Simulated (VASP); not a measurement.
Pt:

```
Pt
1.0
     0.00000    1.97158    1.97158
     1.97158    0.00000    1.97158
     1.97158    1.97158    0.00000
Pt
1
Direct
  0.00000 0.00000 0.00000
```

```yaml
Program: VASP 6.6.1
Task: relaxation of cell and atoms
Functional: PBE
Potentials_or_basis: VASP PAW PBE potentials, release 64 (Pt)
Cutoff: 500 eV
k_mesh: 17 × 17 × 17
Occupations: methfessel-paxton, width 0.1 eV
Spin: no spin polarisation
```

At the start: pressure 4.8 GPa; volume 15.33 Å³/atom.

Question: How do energy, volume and symmetry change on relaxing?

Answer: Over 4 steps the energy falls by 4.1 meV/atom and the volume is 15.61 Å³/atom (+1.8 %); space group Fm-3m (No. 225, to 0.1 Å) before and after.

Step by step:
| step | energy change (eV) | largest force (eV/Å) | pressure (GPa) | volume (Å³) |
| --- | --- | --- | --- | --- |
| 1 | 0.0000 | 0.0000 | 4.77 | 15.33 |
| 2 | 0.0215 | 0.0000 | -10.32 | 16.36 |
| 3 | -0.0041 | 0.0000 | -0.06 | 15.61 |
| 4 | -0.0041 | 0.0000 | 0.02 | 15.61 |

Final structure:
```
Pt
1.0
     0.00000    1.98349    1.98349
     1.98349    0.00000    1.98349
     1.98349    1.98349    0.00000
Pt
1
Direct
  0.00000 0.00000 0.00000
```

Cost: the PBE cell relaxation behind this took 70 s on one MPI rank of Intel Xeon 8481C. The command was `mpirun -np 1 vasp_std > vasp.out`. The host was shared with other jobs, which can slow a run.
